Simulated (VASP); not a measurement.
# Co (P6/mmm) in VASP: notebook, part 2 of 2

VASP 6.6.1. Earlier steps stand in the parts before.

## (3) Single point, r2SCAN (volume scaled by 1.08)

The input, POSCAR:

```
Co
1.0
    3.9592636956      0.0000000000      0.0000000000
   -1.9796318478      3.4288229407      0.0000000000
    0.0000000000      0.0000000000      2.4276056555
Co
3
Direct
    0.0000000000      0.0000000000      0.0000000000
    0.3333333333      0.6666666667      0.5000000000
    0.6666666667      0.3333333333      0.5000000000
```

The input, INCAR.step1:

```
SYSTEM = Co
PREC = Accurate
ENCUT = 520
ISMEAR = -1
SIGMA = 0.1
LREAL = .False.
LASPH = .True.
NELM = 60
NBANDS = 20
GGA = PE
ALGO = Normal
EDIFF = 1E-4
LWAVE = .True.
LCHARG = .False.
```

The input, INCAR.step2:

```
SYSTEM = Co
PREC = Accurate
ENCUT = 520
EDIFF = 1E-6
ISMEAR = -1
SIGMA = 0.1
LREAL = .False.
LASPH = .True.
NELM = 60
ALGO = Normal
ISIF = 2
LWAVE = .False.
LCHARG = .False.
METAGGA = R2SCAN
LMIXTAU = .True.
NBANDS = 20
ISTART = 1
```

The input, KPOINTS:

```
regular mesh
0
Gamma
  11 11 15
  0 0 0
```

Potentials or basis: VASP PAW PBE potentials, release 64 (Co).

On the command line:

```sh
cat potpaw_PBE.64/Co/POTCAR > POTCAR
cp INCAR.step1 INCAR
mpirun -np 1 vasp_std > vasp.out
cp INCAR.step2 INCAR
mpirun -np 1 vasp_std > vasp.out
```

OUTCAR:

```text
SYSTEM = Co
   PREC = Accurate
   ENCUT = 520
   EDIFF = 1E-6
   ISMEAR = -1
   LREAL = .False.
   LASPH = .True.
   NELM = 60
   ISIF = 2
   METAGGA = R2SCAN
   ISTART = 1

 ion  position               nearest neighbor table
   1  0.000  0.000  0.000-   2 2.59   3 2.59   2 2.59   3 2.59   3 2.59   3 2.59   2 2.59   2 2.59
                             3 2.59   3 2.59   2 2.59   2 2.59
   2  0.333  0.667  0.500-   3 2.29   3 2.29   3 2.29   1 2.59   1 2.59   1 2.59   1 2.59   1 2.59
                             1 2.59
   3  0.667  0.333  0.500-   2 2.29   2 2.29   2 2.29   1 2.59   1 2.59   1 2.59   1 2.59   1 2.59
[... 746 lines left out ...]

 [... further k-points ...]
[... 5 lines left out ...]
  --------------------------------------------------------------------------------------
  -------------------------------------------------------------------------------------
  Total       -3.5527245     -3.5527245     -3.2826089      0.0000000     -0.0000000     -0.0000000
  in kB     -172.7167630   -172.7167630   -159.5850123      0.0000000     -0.0000000     -0.0000000
  external PRESSURE =    -168.3395128 kB  Pullay stress =       0.0000000 kB

 VOLUME and BASIS-vectors are now :
 -----------------------------------------------------------------------------
  energy-cutoff  :      520.00
  volume of cell :       32.96
      direct lattice vectors                 reciprocal lattice vectors
     3.959263696  0.000000000  0.000000000     0.252572215  0.145822636  0.000000000
    -1.979631848  3.428822941  0.000000000     0.000000000  0.291645272  0.000000000
     0.000000000  0.000000000  2.427605655     0.000000000  0.000000000  0.411928518

 POSITION                                       TOTAL-FORCE (eV/Angst)
 -----------------------------------------------------------------------------------
      0.00000      0.00000      0.00000        -0.000000      0.000000      0.000000
     -0.00000      2.28588      1.21380        -0.000000      0.000000      0.000000
      1.97963      1.14294      1.21380         0.000000      0.000000     -0.000000
 -----------------------------------------------------------------------------------
    total drift:                               -0.000000      0.000000      0.000000

  FREE ENERGIE OF THE ION-ELECTRON SYSTEM (eV)
  ---------------------------------------------------
  free  energy   TOTEN  =       -37.6652152512 eV

  energy  without entropy=      -37.3568367575  energy(sigma->0) =      -37.51102600
```

It took 4.8 min on 1 thread of Intel Xeon Platinum 8488C (Sapphire Rapids), shared host; peak memory 0.2 GiB.

What came out:

```
Free energy : -37.6652 eV
Pressure    : -16.8 GPa
```

Stress tensor (GPa, compression positive):
```
-17.27   0.00   0.00
  0.00 -17.27   0.00
  0.00   0.00 -15.96
```

Caveat: the PAW data sets were made with another functional, which shifts forces and pressure a little; the run has no spin polarisation. Spin polarisation is off, so any magnetic state and its effect on volume and gap are missing.

## (4) Single point, r2SCAN (volume scaled by 1.12)

The input, POSCAR:

```
Co
1.0
    4.0075521583      0.0000000000      0.0000000000
   -2.0037760792      3.4706419761      0.0000000000
    0.0000000000      0.0000000000      2.4572135205
Co
3
Direct
    0.0000000000      0.0000000000      0.0000000000
    0.3333333333      0.6666666667      0.5000000000
    0.6666666667      0.3333333333      0.5000000000
```

The input, INCAR.step1:

```
PREC = Accurate
ENCUT = 520
ISMEAR = -1
SIGMA = 0.1
LREAL = F
LASPH = T
NELM = 60
NBANDS = 20
GGA = PE
ALGO = Normal
EDIFF = 1E-4
LWAVE = T
LCHARG = F
```

The input, INCAR.step2:

```
PREC = Accurate
ENCUT = 520
EDIFF = 1E-7
ISMEAR = -1
SIGMA = 0.1
LREAL = F
LASPH = T
NELM = 60
ALGO = Normal
ISIF = 2
LWAVE = F
LCHARG = F
METAGGA = R2SCAN
LMIXTAU = T
NBANDS = 20
ISTART = 1
```

The input, KPOINTS:

```
regular mesh
0
Gamma
  11 11 15
```

On the command line:

```sh
cat potpaw_PBE.64/Co/POTCAR > POTCAR
cp INCAR.step1 INCAR
mpirun -np 1 vasp_std > vasp.out
cp INCAR.step2 INCAR
mpirun -np 1 vasp_std > vasp.out
```

Run time: 5.2 min. Hardware: 1 thread of Intel Xeon Platinum 8488C (Sapphire Rapids), shared host; peak memory 0.2 GiB.

The run converged. Its results:

* Free energy: -37.5135 eV
* Pressure: -22.8 GPa

Stress tensor (GPa, compression positive):
```
-23.38   0.00   0.00
  0.00 -23.38   0.00
  0.00   0.00 -21.66
```

Levels at points of the mesh, in eV from the Fermi level:
```csv
k point,band 10,band 11,band 12,band 13,band 14,band 15,band 16,band 17,band 18,band 19
"(0.00, 0.00, 0.00)",-1.39,-0.89,-0.89,-0.83,-0.83,0.39,0.39,6.81,6.81,6.84
```

Caveat: the PAW data sets were made with another functional, which shifts forces and pressure a little; the run has no spin polarisation. Spin polarisation is off, so any magnetic state and its effect on volume and gap are missing.

## (5) Summary

```tsv
cell	gap on the mesh (eV)	pressure (GPa)
a = 3.910, b = 3.910, c = 2.397 Å, angles 90.0, 90.0, 120.0°, 3 atoms	none	-9.2
a = 3.959, b = 3.959, c = 2.428 Å, angles 90.0, 90.0, 120.0°, 3 atoms	none	-16.8
a = 4.008, b = 4.008, c = 2.457 Å, angles 90.0, 90.0, 120.0°, 3 atoms	none	-22.8
```

Alike in all rows: task single point; level r2SCAN; potentials or basis VASP PAW PBE potentials, release 64 (Co); no spin polarisation; k mesh 11 × 11 × 15; cutoff (eV) 520; smearing fermi-dirac 0.1 eV.

Caveats: the PAW data sets were made with another functional, which shifts forces and pressure a little; the run has no spin polarisation.

Total energies depend on the potentials used, so only differences within one code and one set of settings carry meaning.
